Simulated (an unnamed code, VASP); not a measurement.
Ge2Sb2Te5 in VASP and in the unnamed code

```xyz
9
Lattice="4.2242 0.0000 0.0000 -2.1121 3.6582 0.0000 0.0000 0.0000 16.8548" Properties=species:S:1:pos:R:3 pbc="T T T"
Te    0.0000    0.0000    0.0000
Te    0.0000    2.4388    3.3483
Te    2.1121    1.2194   13.5065
Te    2.1121    1.2194    7.0698
Te    0.0000    2.4388    9.7850
Ge    2.1121    1.2194    1.6921
Ge    0.0000    2.4388   15.1627
Sb    0.0000    0.0000    5.3480
Sb    0.0000    0.0000   11.5068
```

Alike in both runs: functional PBEsol; k mesh 10 × 10 × 2; occupations gaussian, width 0.02 eV; no spin polarisation.

The unnamed code relaxed the structure, and its values are those at the end. VASP's run is a single point on that final structure, the one shown.

```csv
,VASP,unnamed code
version,VASP 6.6.1,unnamed code
potentials or method,"VASP PAW PBE potentials, release 64 (Te, Ge_d, Sb)","scalar-relativistic, plane waves, PAW"
plane-wave cutoff (eV),500,420
valence electrons in the cell,68,138
```

```csv
,VASP,unnamed code,unnamed code less VASP
gap on the k mesh at the Fermi level (eV),0.13,0.14,+0.013
least direct gap on the mesh (eV),0.13,0.14,+0.013
pressure (GPa),0.0,0.0,-0.05
rms of the force components (eV/Å),0.013,0.000,-0.0123
```

VASP's potentials were made for PBE, not for PBEsol. VASP's potentials hold 68 valence electrons a cell and the unnamed code's 138, so a difference there can come from the potentials and not from the codes.

Neither program's run includes spin-orbit coupling.

Time and hardware:

|  | VASP | unnamed code |
| --- | --- | --- |
| wall time | not given | 28 s |
| run on | 1 core | 8 threads |
| processor | virtual AMD Turin | Intel Xeon Platinum 8488C (Sapphire Rapids) |
| launch command | `mpirun -np 1 vasp_std > vasp.out` | `dft run input.yaml --threads 8 --pin off --max-ram 24576MiB --backend cpu --events-out ev --progress --plain --runs-dir out` |

Each time is that of a single run on a host shared with other jobs, which can slow it. The unnamed code's time covers its whole relaxation, of 8 steps. The unnamed code was a development build. These times show the scale of the cost.
